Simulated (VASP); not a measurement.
# Ti2O3 (R-3c) in VASP: single point with LDA

Aim: the single point of Ti2O3 with LDA.

Everything below comes from runs of VASP 6.6.1. Logs are shortened: lines on timing, memory, paths and dates and some standing lists are left out, and cuts for length are marked.

## (1) The cell of the first run

It takes space group R-3c (No. 167, trigonal). Conventional cell: a = 4.985 Å, b = 4.985 Å, c = 13.823 Å, α = 90.00°, β = 90.00°, γ = 120.00°. Within 2.7 Å of Ti (site symmetry 3) lie 6 O at 1.98 to 2.04 Å and 1 Ti at 2.65 Å. O (site symmetry 2) has 4 Ti at 1.98 to 2.04 Å and 12 O at 2.69 to 2.98 Å within 3.0 Å.

## (2) Single point, LDA

The input, INCAR:

```
PREC = Accurate
ENCUT = 520
EDIFF = 1E-6
ISMEAR = -1
SIGMA = 0.15
LREAL = False
LASPH = True
NELM = 100
ALGO = Normal
ISIF = 2
LWAVE = False
LCHARG = False
GGA = CA
NBANDS = 53
```

The input, KPOINTS:

```
regular mesh
0
Gamma
  12 12 12
```

The input, POSCAR:

```
Ti2O3
1.0
    2.4924996653      1.4390453528      4.6076152342
   -2.4924996653      1.4390453528      4.6076152342
    0.0000000000     -2.8780907055      4.6076152343
Ti O
4 6
Direct
    0.8459804508      0.8459804508      0.8459804508
    0.6540195492      0.6540195492      0.6540195492
    0.1540195492      0.1540195492      0.1540195492
    0.3459804508      0.3459804508      0.3459804508
    0.0614215213      0.4385784787      0.7500000000
    0.7500000000      0.0614215213      0.4385784787
    0.4385784787      0.7500000000      0.0614215213
    0.9385784787      0.5614215213      0.2500000000
    0.2500000000      0.9385784787      0.5614215213
    0.5614215213      0.2500000000      0.9385784787
```

Potentials or basis: VASP PAW LDA potentials, release 64 (Ti_sv, O).

Launch:

```
$ cat potpaw_LDA.64/Ti_sv/POTCAR potpaw_LDA.64/O/POTCAR > POTCAR
$ mpirun -np 1 vasp_std > vasp.out
```

OUTCAR:

```text
PREC = Accurate
   ENCUT = 520
   EDIFF = 1E-6
   ISMEAR = -1
   LREAL = False
   LASPH = True
   NELM = 100
   ISIF = 2
   GGA = CA

 ion  position               nearest neighbor table
   1  0.846  0.846  0.846-  10 1.98   9 1.98   8 1.98   5 2.04   7 2.04   6 2.04   2 2.65   3 2.90
                             3 2.90   3 2.90
   2  0.654  0.654  0.654-   9 1.98  10 1.98   8 1.98   5 2.04   6 2.04   7 2.04   1 2.65   4 2.90
                             4 2.90   4 2.90
   3  0.154  0.154  0.154-   7 1.98   6 1.98   5 1.98   8 2.04  10 2.04   9 2.04   4 2.65   1 2.90
                             1 2.90   1 2.90
   4  0.346  0.346  0.346-   6 1.98   7 1.98   5 1.98   8 2.04   9 2.04  10 2.04   3 2.65   2 2.90
                             2 2.90   2 2.90
   5  0.061  0.439  0.750-   3 1.98   4 1.98   1 2.04   2 2.04
   6  0.750  0.061  0.439-   4 1.98   3 1.98   2 2.04   1 2.04
   7  0.439  0.750  0.061-   3 1.98   4 1.98   1 2.04   2 2.04
   8  0.939  0.561  0.250-   1 1.98   2 1.98   3 2.04   4 2.04
   9  0.250  0.939  0.561-   2 1.98   1 1.98   4 2.04   3 2.04
  10  0.561  0.250  0.939-   1 1.98   2 1.98   3 2.04   4 2.04

  LATTYP: Found a trigonal (rhomboedric) cell.
 ALAT       =     5.4326351116
 COS(alpha) =     0.5790028647

  Lattice vectors:

 A1 = (   2.4924996653,   1.4390453528,   4.6076152342)
 A2 = (  -2.4924996653,   1.4390453528,   4.6076152342)
 A3 = (   0.0000000000,  -2.8780907055,   4.6076152343)

Analysis of symmetry for initial positions (statically):
=====================================================================
 Subroutine PRICEL returns:
 Original cell was already a primitive cell.

 Routine SETGRP: Setting up the symmetry group for a
 trigonal (rhombohedral) supercell.

 Subroutine GETGRP returns: Found 12 space group operations
 (whereof  6 operations were pure point group operations)
 out of a pool of 12 trial point group operations.

The static configuration has the point symmetry S_6 .
 The point group associated with its full space group is D_3d.

Analysis of symmetry for dynamics (positions and initial velocities):
=====================================================================
 Subroutine PRICEL returns:
 Original cell was already a primitive cell.

 Routine SETGRP: Setting up the symmetry group for a
 trigonal (rhombohedral) supercell.

 Subroutine GETGRP returns: Found 12 space group operations
 (whereof  6 operations were pure point group operations)
 out of a pool of 12 trial point group operations.

The dynamic configuration has the point symmetry S_6 .
 The point group associated with its full space group is D_3d.

 Subroutine INISYM returns: Found 12 space group operations
 (whereof  6 operations are pure point group operations),
 and found     1 'primitive' translations

----------------------------------------------------------------------------------------

                                     Primitive cell

  volume of cell :      99.1601

  direct lattice vectors                    reciprocal lattice vectors
     2.492499665  1.439045353  4.607615234     0.200601832  0.115817522  0.072344004
    -2.492499665  1.439045353  4.607615234    -0.200601832  0.115817522  0.072344004
     0.000000000 -2.878090706  4.607615234     0.000000000 -0.231635044  0.072344004

  length of vectors
     5.432635112  5.432635112  5.432635112     0.242669422  0.242669422  0.242669422

  position of ions in fractional coordinates (direct lattice)
     0.845980451  0.845980451  0.845980451
     0.654019549  0.654019549  0.654019549
     0.154019549  0.154019549  0.154019549
     0.345980451  0.345980451  0.345980451
     0.061421521  0.438578479  0.750000000
     0.750000000  0.061421521  0.438578479
     0.438578479  0.750000000  0.061421521
     0.938578479  0.561421521  0.250000000
     0.250000000  0.938578479  0.561421521
     0.561421521  0.250000000  0.938578479

  ion indices of the primitive-cell ions
   primitive index   ion index
                 1           1
                 2           2
                 3           3
                 4           4
                 5           5
                 6           6
                 7           7
                 8           8
                 9           9
                10          10

----------------------------------------------------------------------------------------

 KPOINTS: regular mesh

Automatic generation of k-mesh.
 Grid dimensions read from file:
 generate k-points for:   12   12   12

 Generating k-lattice:

  Cartesian coordinates                     Fractional coordinates (reciprocal lattice)
     0.016716819  0.009651460  0.006028667     0.083333333  0.000000000  0.000000000
    -0.016716819  0.009651460  0.006028667     0.000000000  0.083333333  0.000000000
     0.000000000 -0.019302920  0.006028667     0.000000000  0.000000000  0.083333333

  Length of vectors
     0.020222452  0.020222452  0.020222452

  Shift w.r.t. Gamma in fractional coordinates (k-lattice)
     0.000000000  0.000000000  0.000000000

 Subroutine IBZKPT returns following result:
 ===========================================

 Found    189 irreducible k-points:

 Following reciprocal coordinates:
            Coordinates               Weight
  0.000000  0.000000  0.000000      1.000000
  0.083333  0.000000  0.000000      6.000000
  0.166667  0.000000  0.000000      6.000000
  0.250000  0.000000  0.000000      6.000000
  0.333333  0.000000  0.000000      6.000000
  0.416667  0.000000  0.000000      6.000000
[... 16 lines left out ...]
  0.500000  0.166667  0.000000     12.000000
 -0.416667  0.166667  0.000000     12.000000
 [... further k-points ...]
   k-points           NKPTS =    189   k-points in BZ     NKDIM =    189   number of bands    NBANDS=     53
   number of dos      NEDOS =    301   number of ions     NIONS =     10
   total plane-waves  NPLWV =  64000
   dimension x,y,z NGX =    40 NGY =   40 NGZ =   40
   dimension x,y,z NGXF=    80 NGYF=   80 NGZF=   80
   ions per type =               4   6
   NGX,Y,Z   is equivalent  to a cutoff of  12.24, 12.24, 12.24 a.u.
   NGXF,Y,Z  is equivalent  to a cutoff of  24.48, 24.48, 24.48 a.u.
 SYSTEM =  unknown system
   PREC   = accura    normal or accurate (medium, high low for compatibility)
   ISTART =      0    job   : 0-new  1-cont  2-samecut
   ICHARG =      2    charge: 1-file 2-atom 10-const
   ISPIN  =      1    spin polarized calculation?
   LNONCOLLINEAR =      F non collinear calculations
   LSORBIT =      F    spin-orbit coupling
   LASPH  =      T    aspherical Exc in radial PAW
   ENCUT  =  520.0 eV  38.22 Ry    6.18 a.u.  10.10 10.10 10.10*2*pi/ulx,y,z
   NELM   =    100;   NELMIN=  2; NELMDL= -5     # of ELM steps
   EDIFF  = 0.1E-05   stopping-criterion for ELM
   LREAL  =      F    real-space projection
   EDIFFG = 0.1E-04   stopping-criterion for IOM
   NSW    =      0    number of steps for IOM
   IBRION =     -1    ionic relax: 0-MD 1-quasi-New 2-CG
   NFREE  =      0    steps in history (QN), initial steepest desc. (CG)
   ISIF   =      2    stress and relaxation
   ISYM   =      2    0-nonsym 1-usesym 2-fastsym
   POTIM  = 0.5000    time-step for ionic-motion
   TEBEG  =    0.0;   TEEND  =   0.0 temperature during run
   PSTRESS=    0.0 pullay stress
   NELECT =      84.0000    total number of electrons
   NUPDOWN=      -1.0000    fix difference up-down
   EMIN   =  10.00;   EMAX   =-10.00  energy-range for DOS
   EFERMI =   0.00;   METHOD = LEGACY
   ISMEAR =    -1;   SIGMA  =   0.15  broadening in eV -4-tet -1-fermi 0-gaus
   EFERMI_NEDOS =   21; number of points for ismear=-14 and -15
   IALGO  =     38    algorithm
   IMIX   =      4    mixing-type and parameters
     AMIX     =   0.40;   BMIX     =  1.00
     AMIX_MAG =   1.60;   BMIX_MAG =  1.00
  volume/ion in A,a.u.               =       9.92        66.92
  Fermi-wavevector in a.u.,A,eV,Ry     =   1.549015  2.927214 32.646458  2.399447
  Thomas-Fermi vector in A             =   2.653882
   LORBIT       =      0    0 simple, 1 ext, 2 COOP (PROOUT), +10 PAW based schemes
   GGA     = CA    functional components
   LHFCALC =     F    Hartree Fock is set to
   AEXX    =    0.0000 exact exchange contribution
   IVDW    =     0    specifies the selected vdW correction
   LEPSILON=     F    determine dielectric tensor
   LRPA    =     F    only Hartree local field effects (RPA)
 non-spin polarized calculation
  energy-cutoff  :      520.00
  volume of cell :       99.16
 maximum number of plane-waves:      2705
   NGX = 21   NGY = 21   NGZ = 21

 number of electron      83.9999997 magnetization

 Free energy of the ion-electron system (eV)
  ---------------------------------------------------
  ext. energy  EPLUGINS =         0.00000000
  ---------------------------------------------------
  free energy    TOTEN  =       -99.37169466 eV

  energy without entropy =      -99.02259889  energy(sigma->0) =      -99.19714678

 E-fermi :   9.0016     XC(G=0): -12.5405

 val. band max:        8.9976740288   @ k =   0.4167   0.3333   0.2500
 cond. band min:       9.0045570420   @ k =   0.1667   0.0833   0.0833
 fundamental gap:      0.0068830132
 Fermi energy:         9.0015573782

 k-point     1 :       0.0000    0.0000    0.0000
  band No.  band energies     occupation
      1     -48.5079      2.00000
      2     -48.4203      2.00000
      3     -48.4168      2.00000
      4     -48.3504      2.00000
      5     -25.4796      2.00000
      6     -25.4741      2.00000
[... 45 lines left out ...]
     52      11.3436      0.00000
     53      12.0345      0.00000

 k-point     2 :       0.0833    0.0000    0.0000
  band No.  band energies     occupation
      1     -48.5062      2.00000
      2     -48.4214      2.00000
      3     -48.4160      2.00000
      4     -48.3517      2.00000
      5     -25.4926      2.00000
      6     -25.4731      2.00000
[... 1224 lines left out ...]
 k-point    24 :      -0.4167    0.1667    0.0000
  band No.  band energies     occupation
      1     -48.4624      2.00000
      2     -48.4571      2.00000
      3     -48.3902      2.00000
      4     -48.3862      2.00000
      5     -25.4807      2.00000
      6     -25.4549      2.00000
[... 45 lines left out ...]
     52      10.9526      0.00000
     53      12.0129      0.00000

 [... further k-points ...]

------------------------ aborting loop because EDIFF is reached ----------------------------------------

  FORCE on cell =-STRESS in cart. coord.  units (eV):
  Direction    XX          YY          ZZ          XY          YZ          ZX
  --------------------------------------------------------------------------------------
  -------------------------------------------------------------------------------------
  Total        0.7727632      0.7727632      0.8057761      0.0000000     -0.0000000      0.0000000
  in kB       12.4859038     12.4859038     13.0193092      0.0000000     -0.0000000      0.0000000
  external PRESSURE =      12.6637056 kB  Pullay stress =       0.0000000 kB

 VOLUME and BASIS-vectors are now :
 -----------------------------------------------------------------------------
  energy-cutoff  :      520.00
  volume of cell :       99.16
      direct lattice vectors                 reciprocal lattice vectors
     2.492499665  1.439045353  4.607615234     0.200601832  0.115817522  0.072344004
    -2.492499665  1.439045353  4.607615234    -0.200601832  0.115817522  0.072344004
     0.000000000 -2.878090706  4.607615234     0.000000000 -0.231635044  0.072344004

 POSITION                                       TOTAL-FORCE (eV/Angst)
 -----------------------------------------------------------------------------------
      0.00000      0.00000     11.69386         0.000000      0.000000      0.026420
      0.00000      0.00000      9.04041         0.000000     -0.000000     -0.026420
      0.00000      0.00000      2.12899         0.000000     -0.000000     -0.026420
      0.00000      0.00000      4.78243         0.000000      0.000000      0.026420
     -0.94006     -1.43905      5.75952         0.011184     -0.000000      0.000000
      1.71628     -0.09460      5.75952        -0.005592      0.009685     -0.000000
     -0.77622      1.53364      5.75952        -0.005592     -0.009685      0.000000
      0.94006      1.43905      8.06333        -0.011184     -0.000000      0.000000
     -1.71628      0.09460      8.06333         0.005592     -0.009685      0.000000
      0.77622     -1.53364      8.06333         0.005592      0.009685     -0.000000
 -----------------------------------------------------------------------------------
    total drift:                               -0.000000     -0.000000      0.000000

  FREE ENERGIE OF THE ION-ELECTRON SYSTEM (eV)
  ---------------------------------------------------
  free  energy   TOTEN  =       -99.3716946645 eV

  energy  without entropy=      -99.0225988859  energy(sigma->0) =      -99.19714678
```

Wall time 36 min (1 thread of Intel Xeon 8259CL, shared host); peak memory 0.72 GiB.

Results:

| Property | Result |
| --- | --- |
| Free energy | -99.3717 eV |
| Pressure | 1.3 GPa |
| Largest force | 0.026 eV/Å |
| Band gap on the k mesh | zero (bands 42 and 43 overlap by 0.61 eV) |

Forces in eV/Å, atoms in the order of the input:
```
Ti   0.000  0.000  0.026
Ti   0.000  0.000 -0.026
Ti   0.000  0.000 -0.026
Ti   0.000  0.000  0.026
O    0.011  0.000  0.000
O   -0.006  0.010  0.000
O   -0.006 -0.010  0.000
O   -0.011  0.000  0.000
O    0.006 -0.010  0.000
O    0.006  0.010  0.000
```

Caveat: semilocal functionals often make such compounds metallic where correlation or magnetic order opens a gap, which also shifts bond lengths.
